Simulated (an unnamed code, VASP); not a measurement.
# Al5CrN6 in VASP and in the unnamed code

```
CELL_PARAMETERS angstrom
2.89200 0.00000 0.00000
-1.44600 2.50455 0.00000
0.00000 0.00000 14.18700
ATOMIC_POSITIONS crystal
Al 0.33333 0.66667 0.83135
Al 0.66667 0.33333 0.66557
Al 0.00000 0.00000 0.50000
Al 0.33333 0.66667 0.33443
Al 0.66667 0.33333 0.16865
Cr 0.00000 0.00000 0.00000
N 0.00000 0.00000 0.74827
N 0.33333 0.66667 0.58277
N 0.66667 0.33333 0.41723
N 0.00000 0.00000 0.25173
N 0.33333 0.66667 0.08769
N 0.66667 0.33333 0.91231
```

Alike in both runs: functional PBE; k mesh 6 × 6 × 2; occupations gaussian, width 0.1 eV; collinear spin.

The unnamed code relaxed the structure, and its values are those at the end. VASP's run is a single point on that final structure, the one shown.

|  | VASP | unnamed code |
| --- | --- | --- |
| version | VASP 6.6.1 | unnamed code |
| potentials or method | VASP PAW PBE potentials, release 64 (Al, Cr_pv, N) | scalar-relativistic, plane waves, PAW |
| plane-wave cutoff (eV) | 600 | 420 |
| valence electrons in the cell | 57 | 59 |

```csv
,VASP,unnamed code,unnamed code less VASP
gap on the k mesh at the Fermi level (eV),none,none,-
pressure (GPa),-4.0,0.0,+4.03
rms of the force components (eV/Å),0.079,0.001,-0.0782
net moment per atom (μB),0.11,0.24,+0.134
size of the moment on the site where the two differ most (μB),1.24,2.34,+1.099
```

The net moments are unlike, so the other rows may belong to different states. Site moments also hang on the region over which each program counts them. A gap of «none» marks a metal or a gap that the smearing closes. VASP's potentials hold 57 valence electrons a cell and the unnamed code's 59, so a difference there can come from the potentials and not from the codes.

The k mesh is coarse, so the values compare programs but aren't converged.

How long it took:

- unnamed code: 55 s of wall time on 1 thread of an Intel Xeon at 2.5 GHz (Skylake/Cascade Lake), started by `dft run input.yaml --threads 1 --pin off --max-ram 2560MiB --backend cpu --events-out ev --progress --plain --runs-dir out`.

Each time is that of a single run on a shared host, so it is rough. The unnamed code's time covers its whole relaxation, of 2 steps. The unnamed code was a development build.
